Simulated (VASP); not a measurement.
BN:

```
B N
1.0
     1.25012    0.72176    3.25333
    -1.25012    0.72176    3.25333
     0.00000   -1.44352    3.25333
B N
1 1
Direct
  0.99969 0.99969 0.99969
  0.33274 0.33274 0.33274
```

Base run:

- Program: VASP 6.6.1
- Functional: r2SCAN
- Potentials or basis: VASP PAW PBE potentials, release 64 (B, N)
- Cutoff: 520 eV
- k mesh: 10 × 10 × 10
- Occupations: gaussian, width 0.01 eV
- Spin: no spin polarisation

Its results: band gap on the k mesh 4.69 eV (least direct gap 5.59 eV); electronic dielectric tensor (diagonal) 4.51, 4.51, 2.70.

Task: The run is repeated on the same cell with these changes: functional from r2SCAN to PBE. What comes out?

Result: Band gap on the k mesh 4.14 eV (least direct gap 4.87 eV); electronic dielectric tensor (diagonal) 4.85, 4.85, 2.73.

A k mesh can miss the band edges.

Time and hardware: of two timed runs behind this (inputs of 2 atoms), the shorter needed 2.3 min of wall time and the longer 25 min, on one MPI rank of Intel Xeon 6975P-C (Granite Rapids). The hosts were shared, so the times are rough.
